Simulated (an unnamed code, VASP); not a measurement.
**KBr: VASP beside the unnamed code**

```
K Br
1.0
     0.00000    3.73330    3.59981
     3.73330    0.00000    3.59981
     3.73330    3.73330    0.00000
K Br
1 1
Direct
  0.00000 0.00000 0.00000
  0.25000 0.25000 0.25000
```

Change from the starting cell: epitaxial_xy strain +1.2%.

Alike in both runs: task single point; functional r2SCAN; k mesh 6 × 6 × 6; no spin polarisation.

|  | VASP | unnamed code |
| --- | --- | --- |
| version | VASP 6.6.1 | unnamed code |
| potentials or method | VASP PAW PBE potentials, release 64 (K_sv, Br) | plane waves, PAW |
| plane-wave cutoff (eV) | 520 | 500 |
| occupations | gaussian, width 0.01 eV | fixed |
| valence electrons in the cell | 16 | 16 |

|  | VASP | unnamed code | unnamed code less VASP |
| --- | --- | --- | --- |
| gap on the k mesh at the Fermi level (eV) | 4.83 | 4.82 | 0.000 |
| pressure (GPa) | 0.0 | 0.0 | 0.00 |

VASP's potentials were made for PBE, not for r2SCAN.

How long it took:

|  | VASP | unnamed code |
| --- | --- | --- |
| wall time | not given | 1.7 s |
| run on | 1 core | 4 threads |
| processor | virtual AMD Turin | not recorded |
| launch command | `mpirun -np 1 vasp_std > vasp.out` | `dft run input.yaml --threads 4 --pin off --max-ram 3686MiB --backend cpu --events-out ev --progress --plain --runs-dir out` |

Each time is that of a single run on a host shared with other jobs, which can slow it. A time includes anything else that the run computed. The unnamed code was a development build. These times show the scale of the cost.
